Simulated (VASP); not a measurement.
# Li7CaNb8O24 (a cell with a defect) in VASP: further runs, part 2 of 2

VASP 6.6.1.

## 3. Single point, PBE0

Input file POSCAR:

```
Li7CaNb8O24
1.0
    2.5949501352      1.4981951591      4.6722232478
   -5.1899002704      2.9963903182      9.3444464955
    0.0000000000     -5.9927806363      9.3444464955
Li Nb O Ca
7 8 24 1
Direct
    0.7237864354      0.3567916191      0.3665778390
    0.2081059328      0.1177746134      0.1140148021
    0.7401651079      0.3580354400      0.8535824793
    0.2128651517      0.1189139466      0.6069726435
    0.7148214740      0.8573619427      0.3686888347
    0.2033160178      0.6115764298      0.1182240620
    0.7208861009      0.8488809398      0.8646660080
    1.0248092189      0.5016286257      0.4980158729
    0.5098988071      0.2451490599      0.2549868489
    0.9841699417      0.4985696021      1.0180733986
    0.5136800289      0.2387233794      0.7654908809
    0.9767472174      1.0120098834      0.5065475675
    0.5055616931      0.7597267470      0.2473059445
    0.9974789073      1.0024928073      1.0060076465
    0.4814152431      0.7479666574      0.7618302286
    0.2896787934      0.3221959436      0.4369576902
    0.6211499008      0.4497525228      0.1369758019
    0.8872484188      0.1477569694      0.3125178019
    0.3925406815      0.0689423649      0.3882344743
    0.7863077836      0.1931566085      0.0674649881
    0.1406700990      0.3813793085      0.1941566736
    0.2673354914      0.3233302657      0.9383704538
    0.6851520514      0.4287098969      0.6397917228
    0.8960743253      0.1407062756      0.8162394198
    0.4018838866      0.0599374392      0.8862738159
    0.7909785033      0.1903062442      0.5705818979
    0.1671980657      0.3886347839      0.6882605829
    0.2757175491      0.8416393343      0.4212087974
    0.6322583884      0.9509901243      0.1296447813
    0.8866086065      0.6413841843      0.3221764746
    0.4008613050      0.5713019980      0.3893812844
    0.7933699765      0.6895499520      0.0705558507
    0.1442228772      0.8794787132      0.1893346256
    0.2474278373      0.8268309651      0.9363220399
    0.6335752261      0.9461170233      0.6288416555
    0.8370510756      0.6466549874      0.8368041238
    0.3833799828      0.5651221935      0.8777077172
    0.7804939868      0.6907341854      0.5719324142
    0.1311316942      0.8742054768      0.6895779050
    0.2354562958      0.6183205453      0.6224419502
```

Input file INCAR.step1:

```
SYSTEM = Li7CaNb8O24
PREC = Accurate
ENCUT = 520
EDIFF = 1E-5
ISMEAR = -1
SIGMA = 0.01
LREAL = Auto
LASPH = .TRUE.
NELM = 60
ALGO = Normal
ISIF = 2
LWAVE = .TRUE.
NBANDS = 166
GGA = PE
NELECT = 280.0
```

Input file INCAR.step2:

```
SYSTEM = Li7CaNb8O24
PREC = Accurate
ENCUT = 520
EDIFF = 1E-6
ISMEAR = -1
SIGMA = 0.01
LREAL = Auto
LASPH = .TRUE.
NELM = 60
ALGO = Normal
ISIF = 2
LWAVE = .FALSE.
LCHARG = .TRUE.
GGA = PE
LHFCALC = .TRUE.
AEXX = 0.25
PRECFOCK = Fast
LELF = .TRUE.
LVHAR = .TRUE.
NBANDS = 166
ISTART = 1
NELECT = 280.0
```

Input file KPOINTS:

```
Automatic mesh
0
Gamma
  1 1 1
  0.25 0.25 0.25
```

Potentials or basis: VASP PAW PBE potentials, release 64 (Li_sv, Nb_sv, O, Ca_sv).

The run is started by

```bash
$ cat potpaw_PBE.64/Li_sv/POTCAR potpaw_PBE.64/Nb_sv/POTCAR potpaw_PBE.64/O/POTCAR potpaw_PBE.64/Ca_sv/POTCAR > POTCAR
$ cp INCAR.step1 INCAR
$ mpirun -np 1 vasp_std > vasp.out
$ cp INCAR.step2 INCAR
$ mpirun -np 1 vasp_std > vasp.out
```

Wall time 46 min (1 thread of Intel Xeon Platinum 8259CL at 2.50GHz (Skylake/Cascade Lake), shared host); peak memory 0.85 GiB.

It converged, with:

```yaml
Free_energy: -404.5007 eV
Largest_force: 0.474 eV/Å
```

Forces on the atoms (eV/Å):
```
Li   0.006  0.007  0.001
Li   0.004 -0.009  0.010
Li  -0.007  0.006 -0.009
Li  -0.013 -0.005  0.001
Li  -0.010 -0.002  0.000
Li   0.008 -0.001  0.000
Li   0.014  0.001 -0.010
Nb   0.034 -0.103 -0.212
Nb  -0.006 -0.072 -0.156
Nb  -0.103 -0.116 -0.128
Nb   0.066 -0.105 -0.046
Nb   0.008 -0.072 -0.108
Nb  -0.088  0.043 -0.114
Nb   0.014 -0.063 -0.162
Nb  -0.022 -0.245 -0.018
O   -0.293  0.139  0.065
O    0.343  0.188  0.163
O   -0.084 -0.319 -0.038
O   -0.302  0.318  0.180
O    0.024 -0.361  0.023
O    0.232  0.190  0.030
O   -0.104  0.200 -0.053
O    0.211  0.296  0.144
O   -0.099 -0.344 -0.053
O   -0.319  0.221  0.153
O    0.113 -0.282 -0.110
O    0.196  0.164 -0.012
O   -0.156  0.110 -0.036
O    0.315  0.138  0.077
O    0.066 -0.344  0.095
O   -0.296  0.113  0.003
O    0.019 -0.338 -0.014
O    0.232  0.205  0.074
O   -0.164  0.217  0.009
O    0.275  0.237  0.196
O   -0.052 -0.169 -0.064
O   -0.333  0.211  0.165
O    0.092 -0.247 -0.068
O    0.180  0.203  0.025
Ca   0.002 -0.010 -0.002
```

Levels at points of the mesh, in eV from the Fermi level:
| k point | band 137 | band 138 | band 139 | band 140 | band 141 | band 142 | band 143 | band 144 |
| --- | --- | --- | --- | --- | --- | --- | --- | --- |
| (0.25, 0.25, 0.25) | -4.87 | -4.82 | -4.77 | -0.38 | 1.17 | 1.24 | 1.27 | 1.30 |

Caveat: the k points lie up to 1.14 Å⁻¹ apart, too coarse for converged energies, forces and pressures; the cell carries a net charge on a neutralising background, which shifts energy and pressure; the cell is charged against a uniform background, so pressure and absolute levels hang on convention; the PAW data sets were made with another functional, which shifts forces and pressure a little.
